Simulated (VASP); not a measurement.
A run of VASP 6.6.1 is set up as follows.

The input INCAR:

```
ALGO     = Normal         # electronic algorithm
EDIFF    = 1E-7           # SCF threshold, eV
EDIFFG   = -0.08          # ionic threshold
ENCUT    = 600            # plane-wave cutoff, eV
GGA      = PE             # functional
GGA_COMPAT= F            
IBRION   = 2              # ionic algorithm
ISIF     = 3              # what is computed and relaxed
ISMEAR   = 0              # smearing method
LASPH    = T              # aspherical terms in the spheres
LCHARG   = F              # write CHGCAR
LREAL    = F              # projectors in reciprocal space
LWAVE    = F              # write WAVECAR
NELM     = 120            # most SCF steps
NELMIN   = 4            
NSW      = 36             # ionic steps
PREC     = Accurate       # precision mode
SIGMA    = 0.15           # smearing width, eV
```

Contents of KPOINTS:

```
k-points
0
Gamma
  3 3 2
```

POSCAR

```
LuIn2BrO2
1.0
    4.4242836900      0.0000000000      0.0000000000
    0.0000000000      4.4242836900      0.0000000000
    0.0000000000      0.0000000000      5.8173568400
Lu In Br O
1 2 1 2
Direct
    0.0000000000      0.0000000000      0.5000000000
    0.5000000000      0.5000000000      0.2703779900
    0.5000000000      0.5000000000      0.7296220100
    0.0000000000      0.0000000000      0.0000000000
    0.0000000000      0.5000000000      0.0000000000
    0.5000000000      0.0000000000      0.0000000000
```

Potentials or basis: VASP PAW PBE potentials, release 64 (Lu, In_d, Br, O).

Command:

```sh
$ cat potpaw_PBE.64/Lu/POTCAR potpaw_PBE.64/In_d/POTCAR potpaw_PBE.64/Br/POTCAR potpaw_PBE.64/O/POTCAR > POTCAR
$ mpirun -np 1 vasp_std > vasp.out
```

**Question.** Estimate the band gap on the k mesh.

**Answer.** Zero (bands 35 and 36 overlap by 1.55 eV).

**Question.** What does it give for the space group after relaxing (to 0.1 Å)?

**Answer.** P4/mmm (No. 123).

Final structure:
```
Lu In Br O
1.0
     4.55797    0.00000    0.00000
     0.00000    4.55797    0.00000
     0.00000    0.00000    6.02225
Lu In Br O
1 2 1 2
Direct
  0.00000 0.00000 0.50000
  0.50000 0.50000 0.24059
  0.50000 0.50000 0.75941
  0.00000 0.00000 0.00000
  0.00000 0.50000 0.00000
  0.50000 0.00000 0.00000
```

Caveat: the k points lie up to 0.52 Å⁻¹ apart in the final cell, too coarse for converged energies and pressures of a metal; spin-orbit coupling is left out, which moves the levels of the heavy elements.

Cost: the PBE cell relaxation behind this (6 atoms in its input) took 9 min of wall time on one MPI rank of Intel Xeon 8481C. The host was shared, so the time is rough.
